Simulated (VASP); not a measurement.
# B10N9 in VASP: a series of runs

The runs below take B10N9 through single point, with PBE.

Everything below comes from runs of VASP 6.6.1. Logs are shortened: lines on timing, memory, paths and dates and some standing lists are left out, and cuts for length are marked.

**1. The cell of the first run**

The cell holds a slab with vacuum, 19 atoms: a = 7.530 Å, b = 7.530 Å, c = 11.000 Å, α = 90.00°, β = 90.00°, γ = 120.00°.

**2. Single point, PBE, collinear spin**

File INCAR:

```
SYSTEM = B10N9
ALGO     = Normal         ! electronic algorithm
EDIFF    = 1E-6           ! SCF threshold, eV
ENCUT    = 520            ! plane-wave cutoff, eV
GGA      = PE             ! functional
GGA_COMPAT= .FALSE.      
ISIF     = 2              ! what is computed and relaxed
ISMEAR   = 0              ! smearing method
ISPIN    = 2              ! spin polarisation
LASPH    = .TRUE.         ! aspherical terms in the spheres
LCHARG   = .FALSE.        ! write CHGCAR
LORBIT   = 11             ! projections on sites
LREAL    = .FALSE.        ! projectors in reciprocal space
LWAVE    = .FALSE.        ! write WAVECAR
MAGMOM   = 0 0 0 0 0.06 0 0 0 0 0.19 0 0 0 0 0 0 0 0 0 ! initial moments
NBANDS   = 56             ! bands
NELM     = 200            ! most SCF steps
NELMDL   = -8           
PREC     = Accurate       ! precision mode
SIGMA    = 0.05           ! smearing width, eV
```

File KPOINTS:

```
k-points
0
G
  2 2 1
  0 0 0
```

File POSCAR:

```
B10N9
1.0
    7.5300000000      0.0000000000      0.0000000000
   -3.7650000000      6.5211710000      0.0000000000
    0.0000000000      0.0000000000     11.0000000000
B N
10 9
Direct
    0.0002946872      0.0104764926      0.0890128182
   -0.0033687548      0.3379745754      0.0878055455
    0.0002783593      0.6691402510      0.0891030000
    0.3299759384      0.0046416510      0.0804221818
    0.3300564167      0.3381550645      0.0846485455
    0.3300370511      0.6712069044      0.0846988182
    0.6607773859      0.0028522485      0.0871797273
    0.6607669408      0.3372217965      0.0870781818
    0.6528951947      0.6660897253      0.1196575455
    0.8201346320      0.7494615614      0.2479158182
    0.2186912839      0.1157666315      0.0799608182
    0.2176354037      0.4484755882      0.0865803636
    0.2186848090      0.7822447840      0.0799973636
    0.5514916749      0.1153878652      0.0810640000
    0.5494148304      0.4458548932      0.0909013636
    0.5494142541      0.7828627711      0.0909806364
    0.8848947782      0.1152161169      0.0894809091
    0.8848924934      0.4489868461      0.0894791818
    0.8903523479      0.7848231552      0.1058515455
```

Potentials or basis: VASP PAW PBE potentials, release 64 (B, N).

On the command line:

```console
$ cat potpaw_PBE.64/B/POTCAR potpaw_PBE.64/N/POTCAR > POTCAR
$ mpirun -np 1 vasp_std > vasp.out
```

OUTCAR:

```text
SYSTEM = B10N9
   EDIFF = 1E-6
   ENCUT = 520
   GGA = PE
   ISIF = 2
   ISMEAR = 0
   ISPIN = 2
   LASPH = .TRUE.
   LORBIT = 11
   LREAL = .FALSE.
   NELM = 200
   NELMDL = -8
   PREC = Accurate

 ion  position               nearest neighbor table
   1  0.000  0.010  0.089-  11 1.43  17 1.44  19 1.48
   2  0.997  0.338  0.088-  12 1.44  18 1.45  17 1.45
   3  0.000  0.669  0.089-  13 1.43  18 1.44  19 1.48
   4  0.330  0.005  0.080-  14 1.44  13 1.45  11 1.45
   5  0.330  0.338  0.085-  15 1.43  11 1.45  12 1.45
   6  0.330  0.671  0.085-  16 1.43  13 1.45  12 1.45
   7  0.661  0.003  0.087-  16 1.44  14 1.45  17 1.46
   8  0.661  0.337  0.087-  15 1.44  14 1.45  18 1.46
   9  0.653  0.666  0.120-  16 1.47  15 1.47  19 1.56  10 1.78
  10  0.820  0.749  0.248-  19 1.63   9 1.78
  11  0.219  0.116  0.080-   1 1.43   4 1.45   5 1.45
  12  0.218  0.448  0.087-   2 1.44   6 1.45   5 1.45
  13  0.219  0.782  0.080-   3 1.43   4 1.45   6 1.45
  14  0.551  0.115  0.081-   4 1.44   7 1.45   8 1.45
  15  0.549  0.446  0.091-   5 1.43   8 1.44   9 1.47
  16  0.549  0.783  0.091-   6 1.43   7 1.44   9 1.47
  17  0.885  0.115  0.089-   1 1.44   2 1.45   7 1.46
  18  0.885  0.449  0.089-   3 1.44   2 1.45   8 1.46
  19  0.890  0.785  0.106-   3 1.48   1 1.48   9 1.56  10 1.63

  LATTYP: Found a hexagonal cell.
 ALAT       =     7.5300000000
 C/A-ratio  =     1.4608233732

  Lattice vectors:

 A1 = (   7.5300000000,   0.0000000000,   0.0000000000)
 A2 = (  -3.7650000000,   6.5211710000,   0.0000000000)
 A3 = (   0.0000000000,   0.0000000000,  11.0000000000)

Analysis of symmetry for initial positions (statically):
=====================================================================
 Subroutine PRICEL returns:
 Original cell was already a primitive cell.

 Routine SETGRP: Setting up the symmetry group for a
 hexagonal supercell.

 Subroutine GETGRP returns: Found  1 space group operations
 (whereof  1 operations were pure point group operations)
 out of a pool of 24 trial point group operations.

The static configuration has the point symmetry C_1 .

Analysis of symmetry for dynamics (positions and initial velocities):
=====================================================================
 Subroutine PRICEL returns:
 Original cell was already a primitive cell.

 Routine SETGRP: Setting up the symmetry group for a
 hexagonal supercell.

 Subroutine GETGRP returns: Found  1 space group operations
 (whereof  1 operations were pure point group operations)
 out of a pool of 24 trial point group operations.

The dynamic configuration has the point symmetry C_1 .

Analysis of structural, dynamic, and magnetic symmetry:
=====================================================================
 Subroutine PRICEL returns:
 Original cell was already a primitive cell.

 Routine SETGRP: Setting up the symmetry group for a
 hexagonal supercell.

 Subroutine GETGRP returns: Found  1 space group operations
 (whereof  1 operations were pure point group operations)
 out of a pool of 24 trial point group operations.

The overall configuration has the point symmetry C_1 .

 Subroutine INISYM returns: Found  1 space group operations
 (whereof  1 operations are pure point group operations),
 and found     1 'primitive' translations

----------------------------------------------------------------------------------------

                                     Primitive cell

  volume of cell :     540.1486

  direct lattice vectors                    reciprocal lattice vectors
     7.530000000  0.000000000  0.000000000     0.132802125  0.076673346  0.000000000
    -3.765000000  6.521171000  0.000000000     0.000000000  0.153346692  0.000000000
     0.000000000  0.000000000 11.000000000     0.000000000  0.000000000  0.090909091

  length of vectors
     7.530000000  7.529999748 11.000000000     0.153346687  0.153346692  0.090909091

  position of ions in fractional coordinates (direct lattice)
     0.000294687  0.010476493  0.089012818
     0.996631245  0.337974575  0.087805545
     0.000278359  0.669140251  0.089103000
     0.329975938  0.004641651  0.080422182
     0.330056417  0.338155065  0.084648546
     0.330037051  0.671206904  0.084698818
[... 11 lines left out ...]
     0.884892493  0.448986846  0.089479182
     0.890352348  0.784823155  0.105851546

  ion indices of the primitive-cell ions
   primitive index   ion index
[... 34 lines left out ...]

  Length of vectors
     0.076673343  0.076673346  0.090909091

  Shift w.r.t. Gamma in fractional coordinates (k-lattice)
     0.000000000  0.000000000  0.000000000

 Subroutine IBZKPT returns following result:
 ===========================================

 Found      4 irreducible k-points:

 Following reciprocal coordinates:
            Coordinates               Weight
  0.000000  0.000000  0.000000      1.000000
  0.500000 -0.000000  0.000000      1.000000
  0.000000  0.500000  0.000000      1.000000
  0.500000  0.500000  0.000000      1.000000
   k-points           NKPTS =      4   k-points in BZ     NKDIM =      4   number of bands    NBANDS=     56
   number of dos      NEDOS =    301   number of ions     NIONS =     19
   total plane-waves  NPLWV = 263424
   dimension x,y,z NGX =    56 NGY =   56 NGZ =   84
   dimension x,y,z NGXF=   112 NGYF=  112 NGZF=  168
   ions per type =              10   9
   NGX,Y,Z   is equivalent  to a cutoff of  12.36, 12.36, 12.70 a.u.
   NGXF,Y,Z  is equivalent  to a cutoff of  24.73, 24.73, 25.39 a.u.
 SYSTEM =  B10N9
   PREC   = accura    normal or accurate (medium, high low for compatibility)
   ISTART =      0    job   : 0-new  1-cont  2-samecut
   ICHARG =      2    charge: 1-file 2-atom 10-const
   ISPIN  =      2    spin polarized calculation?
   LNONCOLLINEAR =      F non collinear calculations
   LSORBIT =      F    spin-orbit coupling
   LASPH  =      T    aspherical Exc in radial PAW
   ENCUT  =  520.0 eV  38.22 Ry    6.18 a.u.  14.00 14.00 20.45*2*pi/ulx,y,z
   NELM   =    200;   NELMIN=  2; NELMDL= -8     # of ELM steps
   EDIFF  = 0.1E-05   stopping-criterion for ELM
   LREAL  =      F    real-space projection
   EDIFFG = 0.1E-04   stopping-criterion for IOM
   NSW    =      0    number of steps for IOM
   IBRION =     -1    ionic relax: 0-MD 1-quasi-New 2-CG
   NFREE  =      0    steps in history (QN), initial steepest desc. (CG)
   ISIF   =      2    stress and relaxation
   ISYM   =      2    0-nonsym 1-usesym 2-fastsym
   POTIM  = 0.5000    time-step for ionic-motion
   TEBEG  =    0.0;   TEEND  =   0.0 temperature during run
   PSTRESS=    0.0 pullay stress
   NELECT =      75.0000    total number of electrons
   NUPDOWN=      -1.0000    fix difference up-down
   EMIN   =  10.00;   EMAX   =-10.00  energy-range for DOS
   EFERMI =   0.00;   METHOD = LEGACY
   ISMEAR =     0;   SIGMA  =   0.05  broadening in eV -4-tet -1-fermi 0-gaus
   EFERMI_NEDOS =   21; number of points for ismear=-14 and -15
   IALGO  =     38    algorithm
   IMIX   =      4    mixing-type and parameters
     AMIX     =   0.40;   BMIX     =  1.00
     AMIX_MAG =   1.60;   BMIX_MAG =  1.00
  volume/ion in A,a.u.               =      28.43       191.85
  Fermi-wavevector in a.u.,A,eV,Ry     =   0.847730  1.601977  9.777772  0.718646
  Thomas-Fermi vector in A             =   1.963282
   LORBIT       =     11    0 simple, 1 ext, 2 COOP (PROOUT), +10 PAW based schemes
   GGA     = PE    functional components
   LHFCALC =     F    Hartree Fock is set to
   AEXX    =    0.0000 exact exchange contribution
   IVDW    =     0    specifies the selected vdW correction
   LEPSILON=     F    determine dielectric tensor
   LRPA    =     F    only Hartree local field effects (RPA)
 spin polarized calculation
 Gauss-broadening in eV      SIGMA  =   0.05
  energy-cutoff  :      520.00
  volume of cell :      540.15
 maximum number of plane-waves:     14526
   NGX = 29   NGY = 29   NGZ = 41

 number of electron      75.0000004 magnetization       0.9999990

 Free energy of the ion-electron system (eV)
  ---------------------------------------------------
  ext. energy  EPLUGINS =         0.00000000
  ---------------------------------------------------
  free energy    TOTEN  =      -159.49688412 eV

  energy without entropy =     -159.49688412  energy(sigma->0) =     -159.49688412

 E-fermi :  -1.4479     XC(G=0):  -4.1679

 val. band max:       -1.6995622041   @ k =   0.5000  -0.0000   0.0000
 cond. band min:      -0.5500629981   @ k =   0.0000   0.5000   0.0000
 fundamental gap:      1.1494992060
 Fermi energy:        -1.4478636231

 spin component 1

 k-point     1 :       0.0000    0.0000    0.0000
  band No.  band energies     occupation
      1     -21.5840      1.00000
      2     -20.2241      1.00000
      3     -19.5068      1.00000
      4     -19.4726      1.00000
      5     -19.3370      1.00000
      6     -19.3185      1.00000
[... 197 lines left out ...]
     48       3.6570      0.00000
     49       3.8327      0.00000
 Fermi energy:        -1.4478636231

 spin component 2

 k-point     1 :       0.0000    0.0000    0.0000
  band No.  band energies     occupation
      1     -21.5367      1.00000
      2     -20.1647      1.00000
      3     -19.5006      1.00000
      4     -19.4648      1.00000
      5     -19.3226      1.00000
      6     -19.2896      1.00000
[... 197 lines left out ...]
     48       3.7217      0.00000
     49       3.8993      0.00000
 [bands above 49 left out]

------------------------ aborting loop because EDIFF is reached ----------------------------------------

  FORCE on cell =-STRESS in cart. coord.  units (eV):
  Direction    XX          YY          ZZ          XY          YZ          ZX
  --------------------------------------------------------------------------------------
  -------------------------------------------------------------------------------------
  Total        3.9745523      3.5067437     -0.1898614      0.3950957      0.0078929      0.0038390
  in kB       11.7892329     10.4016288     -0.5631630      1.1719244      0.0234117      0.0113871
  external PRESSURE =       7.2092329 kB  Pullay stress =       0.0000000 kB

 VOLUME and BASIS-vectors are now :
 -----------------------------------------------------------------------------
  energy-cutoff  :      520.00
  volume of cell :      540.15
      direct lattice vectors                 reciprocal lattice vectors
     7.530000000  0.000000000  0.000000000     0.132802125  0.076673346  0.000000000
    -3.765000000  6.521171000  0.000000000     0.000000000  0.153346692  0.000000000
     0.000000000  0.000000000 11.000000000     0.000000000  0.000000000  0.090909091

 POSITION                                       TOTAL-FORCE (eV/Angst)
 -----------------------------------------------------------------------------------
     -0.03723      0.06832      0.97914        -0.005301     -0.001153      0.001353
      6.23216      2.20399      0.96586        -0.002298     -0.002527     -0.004866
     -2.51722      4.36358      0.98013         0.007363     -0.007751     -0.011480
      2.46724      0.03027      0.88464        -0.000816     -0.000120     -0.002627
      1.21217      2.20517      0.93113        -0.006646     -0.001693     -0.000875
     -0.04192      4.37705      0.93169        -0.001393     -0.000609     -0.001820
[... 11 lines left out ...]
      4.97280      2.92792      0.98427        -0.000254     -0.000858      0.000107
      3.74949      5.11797      1.16437        -0.000046      0.006945      0.005659
 -----------------------------------------------------------------------------------
    total drift:                                0.000537      0.000013      0.000587

  FREE ENERGIE OF THE ION-ELECTRON SYSTEM (eV)
  ---------------------------------------------------
  free  energy   TOTEN  =      -159.4968841217 eV

  energy  without entropy=     -159.4968841217  energy(sigma->0) =     -159.49688412

 total charge

# of ion       s       p       d       tot
------------------------------------------
    1        0.741   1.415   0.000   2.156
    2        0.741   1.418   0.000   2.159
    3        0.741   1.415   0.000   2.157
    4        0.741   1.416   0.000   2.158
    5        0.743   1.428   0.000   2.171
    6        0.743   1.428   0.000   2.171
[... 11 lines left out ...]
   18        1.224   2.787   0.000   4.011
   19        1.230   2.757   0.000   3.987
--------------------------------------------------
tot         18.500  38.627   0.000  57.127

 magnetization (x)

# of ion       s       p       d       tot
------------------------------------------
    1        0.001   0.002   0.000   0.002
    2       -0.000   0.002   0.000   0.002
    3        0.001   0.002   0.000   0.002
    4        0.000   0.003   0.000   0.003
    5        0.000   0.004   0.000   0.005
    6        0.000   0.004   0.000   0.004
[... 11 lines left out ...]
   18        0.000   0.005   0.000   0.006
   19        0.001   0.032   0.000   0.032
--------------------------------------------------
tot          0.054   0.507   0.000   0.561
```

Run time: 15 min. Hardware: 1 thread of Oxide Virtual Turin-like, shared host; peak memory 0.8 GiB.

What came out:

```yaml
Free_energy: -159.4969 eV
Largest_force: 0.016 eV/Å
Band_gap_on_the_k_mesh: 1.15 eV (least direct gap 1.20 eV)
Net_moment: 1.00 μB per cell
Site_moments: B +0.00, +0.01, +0.13, +0.30 (each value once); N +0.00, +0.01, +0.02, +0.03 (each value once) μB
Valence_electrons_inside_the_program's_atomic_spheres: B 2.16, 2.17, 2.11, 1.61 (each value once); N 4.02, 4.01, 3.99 (each value once)
```

Forces on the atoms (eV/Å):
```
B   -0.005 -0.001  0.001
B   -0.002 -0.003 -0.005
B    0.007 -0.008 -0.011
B   -0.001  0.000 -0.003
B   -0.007 -0.002 -0.001
B   -0.001 -0.001 -0.002
B    0.001 -0.003 -0.007
B    0.001  0.002  0.003
B    0.010  0.006 -0.001
B    0.000  0.002  0.012
N   -0.001 -0.003 -0.001
N    0.003  0.001  0.000
N   -0.003 -0.003  0.003
N    0.000  0.003  0.001
N    0.003 -0.004  0.000
N   -0.004  0.005  0.004
N    0.000  0.003 -0.001
N    0.000 -0.001  0.000
N    0.000  0.007  0.006
```

Caveat: the k points lie up to 0.48 Å⁻¹ apart; there is no dipole correction, which matters where the two faces differ.

[end of part 1 of 2]
